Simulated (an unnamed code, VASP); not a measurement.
## CuPO5: VASP beside the unnamed code

POSCAR

```
CuPO5
1.0
    6.3454169100      0.0000000000      0.0000000000
    0.0000000000      6.3454169100      0.0000000000
    0.0000000000      0.0000000000      4.0733217900
Cu O P
2 10 2
Direct
    0.2500000000      0.2500000000      0.7818000000
    0.7500000000      0.7500000000      0.2182000000
    0.2500000000      0.2500000000      0.2058000000
    0.7500000000      0.7500000000      0.7942000000
    0.7694000000      0.4443000000      0.2866000000
    0.0557000000      0.7694000000      0.2866000000
    0.7306000000      0.0557000000      0.2866000000
    0.4443000000      0.7306000000      0.2866000000
    0.2306000000      0.5557000000      0.7134000000
    0.9443000000      0.2306000000      0.7134000000
    0.2694000000      0.9443000000      0.7134000000
    0.5557000000      0.2694000000      0.7134000000
    0.2500000000      0.7500000000      0.5000000000
    0.7500000000      0.2500000000      0.5000000000
```

INCAR.step1

```
  ALGO = Normal
  EDIFF = 1E-4
  ENCUT = 520
  GGA = PE
  ISMEAR = 1
  LASPH = T
  LCHARG = F
  LREAL = F
  LWAVE = T
  NBANDS = 59
  NELM = 100
  PREC = Accurate
  SIGMA = 0.0366
```

The input INCAR.step2:

```
  ALGO = Normal
  EDIFF = 1E-6
  ENCUT = 520
  ISIF = 2
  ISMEAR = 1
  ISTART = 1
  LASPH = T
  LCHARG = T
  LELF = T
  LMIXTAU = T
  LREAL = F
  LVHAR = T
  LWAVE = F
  METAGGA = R2SCAN
  NBANDS = 59
  NELM = 100
  PREC = Accurate
  SIGMA = 0.0366
```

File KPOINTS:

```
k-points
0
Gamma
  4 4 6
```

Input for the unnamed code:

```yaml
crystal:
  lattice:
    - [6.34541691, 0.0, 0.0]
    - [0.0, 6.34541691, 0.0]
    - [0.0, 0.0, 4.07332179]
  atoms:
    - { symbol: Cu, position: [0.25, 0.25, 0.7818] }
    - { symbol: Cu, position: [0.75, 0.75, 0.2182] }
    - { symbol: O, position: [0.25, 0.25, 0.2058] }
    - { symbol: O, position: [0.75, 0.75, 0.7942] }
    - { symbol: P, position: [0.25, 0.75, 0.5] }
    - { symbol: P, position: [0.75, 0.25, 0.5] }
    - { symbol: O, position: [0.7694, 0.4443, 0.2866] }
    - { symbol: O, position: [0.0557, 0.7694, 0.2866] }
    - { symbol: O, position: [0.7306, 0.0557, 0.2866] }
    - { symbol: O, position: [0.4443, 0.7306, 0.2866] }
    - { symbol: O, position: [0.2306, 0.5557, 0.7134] }
    - { symbol: O, position: [0.9443, 0.2306, 0.7134] }
    - { symbol: O, position: [0.2694, 0.9443, 0.7134] }
    - { symbol: O, position: [0.5557, 0.2694, 0.7134] }
  symmetry: { tolerance: 0.0003 }
kpoints:
  mp_grid: { grid: [4, 4, 6], shift: [0, 0, 0] }
  band_path:
    path:
      - [0.0, 0.0, 0.0]
      - [0.0, 0.5, 0.0]
      - [0.5, 0.5, 0.0]
      - [0.0, 0.0, 0.0]
      - [0.0, 0.0, 0.5]
      - [0.0, 0.5, 0.5]
      - [0.5, 0.5, 0.5]
      - [0.0, 0.0, 0.5]
      - [0.0, 0.5, 0.0]
      - [0.0, 0.5, 0.5]
      - [0.5, 0.5, 0.0]
    npoints: 6
magnetization:
  spin_polarized: false
scf:
  occupations: { method: cold, width: 0.0366 }
  lower_state_search: "off"
  max_iter: 200
hamiltonian:
  pseudopotentials: { kind: paw }
  xc: r2scan
basis:
  ecutwfc: 500
  fft_grid_basis: typed
output:
  forces: true
  stress: true
  eigenvalues: true
  bader: true
  populations: true
  elf: true
  write_potential: true
  volumetric_format: npy
  dos:
    e_range: [-12, 8]
    de: 0.05
    projected: { site_lists: { Cu: [Cu], O: [O], P: [P] } }
checkpoint:
  read: saved_state
```

Alike in both runs: task single point; functional r2SCAN; k mesh 4 × 4 × 6; no spin polarisation.

|  | VASP | unnamed code |
| --- | --- | --- |
| version | VASP 6.6.1 | unnamed code |
| potentials or method | VASP PAW PBE potentials, release 64 (Cu, O, P) | PAW plane waves |
| plane-wave cutoff (eV) | 520 | 500 |
| occupations | methfessel-paxton of order 1, width 0.0366 eV | cold, width 0.0366 eV |
| valence electrons in the cell | 92 | 108 |

VASP gave:

- pressure (GPa): 0.1
- rms of the force components (eV/Å): 0.857

What did the unnamed code give for the same quantities?

Pressure (GPa): 0.4; rms of the force components (eV/Å): 0.845.

VASP's potentials were made for PBE, not for r2SCAN. VASP's potentials hold 92 valence electrons a cell and the unnamed code's 108, so a difference there can come from the potentials and not from the codes.
